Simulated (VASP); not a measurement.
# Re (P6_3/mmc) in VASP: single point with PBEsol

Aim: the single point of Re with PBEsol.

Everything below comes from runs of VASP 6.6.1. Logs are shortened: lines on timing, memory, paths and dates and some standing lists are left out, and cuts for length are marked.

## Step 1: The cell of the first run

It takes space group P6_3/mmc (No. 194, hexagonal). Conventional cell: a = 2.761 Å, b = 2.761 Å, c = 4.458 Å, α = 90.00°, β = 90.00°, γ = 120.00°. Re (site symmetry -6m2) has 12 Re at 2.74 to 2.76 Å within 3.6 Å.

## Step 2: Single point, PBEsol

The input, INCAR:

```
SYSTEM = Re
ALGO     = Normal         ! electronic algorithm
EDIFF    = 1E-6           ! SCF threshold, eV
ENCUT    = 600            ! plane-wave cutoff, eV
GGA      = PS             ! functional
GGA_COMPAT= .False.      
ISIF     = 2              ! what is computed and relaxed
ISMEAR   = -1             ! smearing method
LASPH    = .True.         ! aspherical terms in the spheres
LCHARG   = .False.        ! write CHGCAR
LREAL    = .False.        ! projectors in reciprocal space
LWAVE    = .False.        ! write WAVECAR
NBANDS   = 14             ! bands
NELM     = 120            ! most SCF steps
PREC     = Accurate       ! precision mode
SIGMA    = 0.08           ! smearing width, eV
```

The input, KPOINTS:

```
k-points
0
Gamma
  12 12 7
  0 0 0
```

The input, POSCAR:

```
Re
1.0
    2.7608000000      0.0000000000      0.0000000000
   -1.3804000000      2.3909229348      0.0000000000
    0.0000000000      0.0000000000      4.4582000000
Re
2
Direct
    0.3333333333      0.6666666667      0.2500000000
    0.6666666667      0.3333333333      0.7500000000
```

Potentials or basis: VASP PAW PBE potentials, release 64 (Re).

Run with:

```bash
$ cat potpaw_PBE.64/Re/POTCAR > POTCAR
$ mpirun -np 1 vasp_std > vasp.out
```

OUTCAR:

```text
SYSTEM = Re
   EDIFF = 1E-6
   ENCUT = 600
   GGA = PS
   ISIF = 2
   ISMEAR = -1
   LASPH = .True.
   LREAL = .False.
   NELM = 120
   PREC = Accurate

 ion  position               nearest neighbor table
   1  0.333  0.667  0.250-   2 2.74   2 2.74   2 2.74   2 2.74   2 2.74   2 2.74
   2  0.667  0.333  0.750-   1 2.74   1 2.74   1 2.74   1 2.74   1 2.74   1 2.74

  LATTYP: Found a hexagonal cell.
 ALAT       =     2.7608000000
 C/A-ratio  =     1.6148217908

  Lattice vectors:

 A1 = (   2.7608000000,   0.0000000000,   0.0000000000)
 A2 = (  -1.3804000000,   2.3909229348,   0.0000000000)
 A3 = (   0.0000000000,   0.0000000000,   4.4582000000)

Analysis of symmetry for initial positions (statically):
=====================================================================
 Subroutine PRICEL returns:
 Original cell was already a primitive cell.

 Routine SETGRP: Setting up the symmetry group for a
 hexagonal supercell.

 Subroutine GETGRP returns: Found 24 space group operations
 (whereof 12 operations were pure point group operations)
 out of a pool of 24 trial point group operations.

The static configuration has the point symmetry D_3d.
 The point group associated with its full space group is D_6h.

Analysis of symmetry for dynamics (positions and initial velocities):
=====================================================================
 Subroutine PRICEL returns:
 Original cell was already a primitive cell.

 Routine SETGRP: Setting up the symmetry group for a
 hexagonal supercell.

 Subroutine GETGRP returns: Found 24 space group operations
 (whereof 12 operations were pure point group operations)
 out of a pool of 24 trial point group operations.

The dynamic configuration has the point symmetry D_3d.
 The point group associated with its full space group is D_6h.

 Subroutine INISYM returns: Found 24 space group operations
 (whereof 12 operations are pure point group operations),
 and found     1 'primitive' translations

----------------------------------------------------------------------------------------

                                     Primitive cell

  volume of cell :      29.4280

  direct lattice vectors                    reciprocal lattice vectors
     2.760800000  0.000000000  0.000000000     0.362213851  0.209124264  0.000000000
    -1.380400000  2.390922935  0.000000000     0.000000000  0.418248529  0.000000000
     0.000000000  0.000000000  4.458200000     0.000000000  0.000000000  0.224305774

  length of vectors
     2.760800000  2.760800000  4.458200000     0.418248529  0.418248529  0.224305774

  position of ions in fractional coordinates (direct lattice)
     0.333333333  0.666666667  0.250000000
     0.666666667  0.333333333  0.750000000

  ion indices of the primitive-cell ions
   primitive index   ion index
                 1           1
                 2           2

----------------------------------------------------------------------------------------

 KPOINTS: k-points

Automatic generation of k-mesh.
 Grid dimensions read from file:
 generate k-points for:   12   12    7

 Generating k-lattice:

  Cartesian coordinates                     Fractional coordinates (reciprocal lattice)
     0.030184488  0.017427022  0.000000000     0.083333333 -0.000000000  0.000000000
     0.000000000  0.034854044  0.000000000     0.000000000  0.083333333  0.000000000
     0.000000000  0.000000000  0.032043682     0.000000000  0.000000000  0.142857143

  Length of vectors
     0.034854044  0.034854044  0.032043682

  Shift w.r.t. Gamma in fractional coordinates (k-lattice)
     0.000000000  0.000000000  0.000000000

 Subroutine IBZKPT returns following result:
 ===========================================

 Found     76 irreducible k-points:

 Following reciprocal coordinates:
            Coordinates               Weight
  0.000000  0.000000  0.000000      1.000000
  0.083333 -0.000000  0.000000      6.000000
  0.166667  0.000000  0.000000      6.000000
  0.250000 -0.000000  0.000000      6.000000
  0.333333 -0.000000  0.000000      6.000000
  0.416667 -0.000000  0.000000      6.000000
[... 16 lines left out ...]
  0.250000 -0.000000  0.142857     12.000000
  0.333333 -0.000000  0.142857     12.000000
 [... further k-points ...]
   k-points           NKPTS =     76   k-points in BZ     NKDIM =     76   number of bands    NBANDS=     14
   number of dos      NEDOS =    301   number of ions     NIONS =      2
   total plane-waves  NPLWV =  20736
   dimension x,y,z NGX =    24 NGY =   24 NGZ =   36
   dimension x,y,z NGXF=    48 NGYF=   48 NGZF=   72
   ions per type =               2
   NGX,Y,Z   is equivalent  to a cutoff of  14.45, 14.45, 13.42 a.u.
   NGXF,Y,Z  is equivalent  to a cutoff of  28.90, 28.90, 26.85 a.u.
 SYSTEM =  Re
   PREC   = accura    normal or accurate (medium, high low for compatibility)
   ISTART =      0    job   : 0-new  1-cont  2-samecut
   ICHARG =      2    charge: 1-file 2-atom 10-const
   ISPIN  =      1    spin polarized calculation?
   LNONCOLLINEAR =      F non collinear calculations
   LSORBIT =      F    spin-orbit coupling
   LASPH  =      T    aspherical Exc in radial PAW
   ENCUT  =  600.0 eV  44.10 Ry    6.64 a.u.   5.51  5.51  8.90*2*pi/ulx,y,z
   NELM   =    120;   NELMIN=  2; NELMDL= -5     # of ELM steps
   EDIFF  = 0.1E-05   stopping-criterion for ELM
   LREAL  =      F    real-space projection
   EDIFFG = 0.1E-04   stopping-criterion for IOM
   NSW    =      0    number of steps for IOM
   IBRION =     -1    ionic relax: 0-MD 1-quasi-New 2-CG
   NFREE  =      0    steps in history (QN), initial steepest desc. (CG)
   ISIF   =      2    stress and relaxation
   ISYM   =      2    0-nonsym 1-usesym 2-fastsym
   POTIM  = 0.5000    time-step for ionic-motion
   TEBEG  =    0.0;   TEEND  =   0.0 temperature during run
   PSTRESS=    0.0 pullay stress
   NELECT =      14.0000    total number of electrons
   NUPDOWN=      -1.0000    fix difference up-down
   EMIN   =  10.00;   EMAX   =-10.00  energy-range for DOS
   EFERMI =   0.00;   METHOD = LEGACY
   ISMEAR =    -1;   SIGMA  =   0.08  broadening in eV -4-tet -1-fermi 0-gaus
   EFERMI_NEDOS =   21; number of points for ismear=-14 and -15
   IALGO  =     38    algorithm
   IMIX   =      4    mixing-type and parameters
     AMIX     =   0.40;   BMIX     =  1.00
     AMIX_MAG =   1.60;   BMIX_MAG =  1.00
  volume/ion in A,a.u.               =      14.71        99.29
  Fermi-wavevector in a.u.,A,eV,Ry     =   1.278000  2.415070 22.222174  1.633284
  Thomas-Fermi vector in A             =   2.410568
   LORBIT       =      0    0 simple, 1 ext, 2 COOP (PROOUT), +10 PAW based schemes
   GGA     = PS    functional components
   LHFCALC =     F    Hartree Fock is set to
   AEXX    =    0.0000 exact exchange contribution
   IVDW    =     0    specifies the selected vdW correction
   LEPSILON=     F    determine dielectric tensor
   LRPA    =     F    only Hartree local field effects (RPA)
 non-spin polarized calculation
  energy-cutoff  :      600.00
  volume of cell :       29.43
 maximum number of plane-waves:      1003
 NGX is ok and might be reduce to    24

 number of electron      14.0000000 magnetization

 Free energy of the ion-electron system (eV)
  ---------------------------------------------------
  ext. energy  EPLUGINS =         0.00000000
  ---------------------------------------------------
  free energy    TOTEN  =       -26.75269670 eV

  energy without entropy =      -26.71948191  energy(sigma->0) =      -26.73608930

 E-fermi :   7.7132     XC(G=0): -13.8194

 val. band max:        7.6907171055   @ k =   0.0833  -0.0000   0.0000
 cond. band min:       7.7475389190   @ k =   0.5000  -0.0000   0.1429
 fundamental gap:      0.0568218135
 Fermi energy:         7.7131994073

 k-point     1 :       0.0000    0.0000    0.0000
  band No.  band energies     occupation
      1      -2.1804      2.00000
      2       1.0757      2.00000
      3       6.1301      2.00000
      4       6.1301      2.00000
      5       6.1362      2.00000
      6       6.9696      1.99982
      7       6.9696      1.99982
      8       7.9056      0.16559
      9       7.9056      0.16559
     10       8.3320      0.00087
     11      11.0896      0.00000
     12      11.0896      0.00000
     13      17.7163      0.00000
     14      21.8870      0.00000

 k-point     2 :       0.0833   -0.0000    0.0000
  band No.  band energies     occupation
      1      -1.8971      2.00000
      2       1.3410      2.00000
      3       5.5563      2.00000
      4       6.3909      2.00000
      5       6.6046      2.00000
      6       6.7914      1.99998
      7       7.2159      1.99601
      8       7.2236      1.99561
      9       7.6907      1.13960
     10       7.8835      0.21270
     11      11.2340      0.00000
     12      12.2380      0.00000
     13      17.6977      0.00000
     14      22.5111      0.00000

 k-point     3 :       0.1667    0.0000    0.0000
  band No.  band energies     occupation
      1      -1.1034      2.00000
      2       2.0042      2.00000
      3       4.9182      2.00000
      4       5.7152      2.00000
      5       6.2580      2.00000
      6       7.1523      1.99820
      7       7.1948      1.99694
      8       7.3216      1.98515
      9       7.5072      1.85845
     10       7.9300      0.12479
     11      11.5328      0.00000
     12      14.2305      0.00000
     13      17.5348      0.00000
     14      23.9132      0.00000
[... 324 lines left out ...]
 k-point    23 :       0.2500   -0.0000    0.1429
  band No.  band energies     occupation
      1       0.1606      2.00000
      2       2.5698      2.00000
      3       4.1382      2.00000
      4       4.7645      2.00000
      5       5.6861      2.00000
      6       6.7088      1.99999
      7       7.0008      1.99973
      8       8.4561      0.00019
      9       8.6115      0.00003
     10       8.9159      0.00000
     11      11.6677      0.00000
     12      14.8546      0.00000
     13      18.5465      0.00000
     14      23.0901      0.00000

 k-point    24 :       0.3333   -0.0000    0.1429
  band No.  band energies     occupation
      1       1.0522      2.00000
      2       2.3641      2.00000
      3       3.4368      2.00000
      4       4.7140      2.00000
      5       6.1524      2.00000
      6       6.3429      2.00000
      7       7.0329      1.99959
      8       9.8261      0.00000
      9       9.8408      0.00000
     10      10.1341      0.00000
     11      11.8199      0.00000
     12      15.7056      0.00000
     13      18.3896      0.00000
     14      21.1288      0.00000

 [... further k-points ...]
[... 5 lines left out ...]
  --------------------------------------------------------------------------------------
  -------------------------------------------------------------------------------------
  Total       -0.7293772     -0.7293772     -0.7502149      0.0000000     -0.0000000      0.0000000
  in kB      -39.7102592    -39.7102592    -40.8447483      0.0000000     -0.0000000      0.0000000
  external PRESSURE =     -40.0884222 kB  Pullay stress =       0.0000000 kB

 VOLUME and BASIS-vectors are now :
 -----------------------------------------------------------------------------
  energy-cutoff  :      600.00
  volume of cell :       29.43
      direct lattice vectors                 reciprocal lattice vectors
     2.760800000  0.000000000  0.000000000     0.362213851  0.209124264  0.000000000
    -1.380400000  2.390922935  0.000000000     0.000000000  0.418248529  0.000000000
     0.000000000  0.000000000  4.458200000     0.000000000  0.000000000  0.224305774

 POSITION                                       TOTAL-FORCE (eV/Angst)
 -----------------------------------------------------------------------------------
     -0.00000      1.59395      1.11455         0.000000     -0.000000      0.000000
      1.38040      0.79697      3.34365        -0.000000      0.000000      0.000000
 -----------------------------------------------------------------------------------
    total drift:                               -0.000000      0.000000     -0.000000

  FREE ENERGIE OF THE ION-ELECTRON SYSTEM (eV)
  ---------------------------------------------------
  free  energy   TOTEN  =       -26.7526966958 eV

  energy  without entropy=      -26.7194819090  energy(sigma->0) =      -26.73608930
```

Wall time 34 s (1 thread of Intel Xeon (Emerald Rapids), shared host); peak memory 0.17 GiB.

Results:

```yaml
Free_energy: -26.7527 eV
Pressure: -4.0 GPa
Band_gap_on_the_k_mesh: zero (bands 7 and 8 overlap by 2.95 eV)
```

Caveat: the cell stands under tension; the PAW data sets were made with another functional, which shifts forces and pressure a little; spin-orbit coupling is left out, which moves the levels of the heavy elements.

The gap in the log of VASP goes by the Fermi energy; the results here count the filled bands.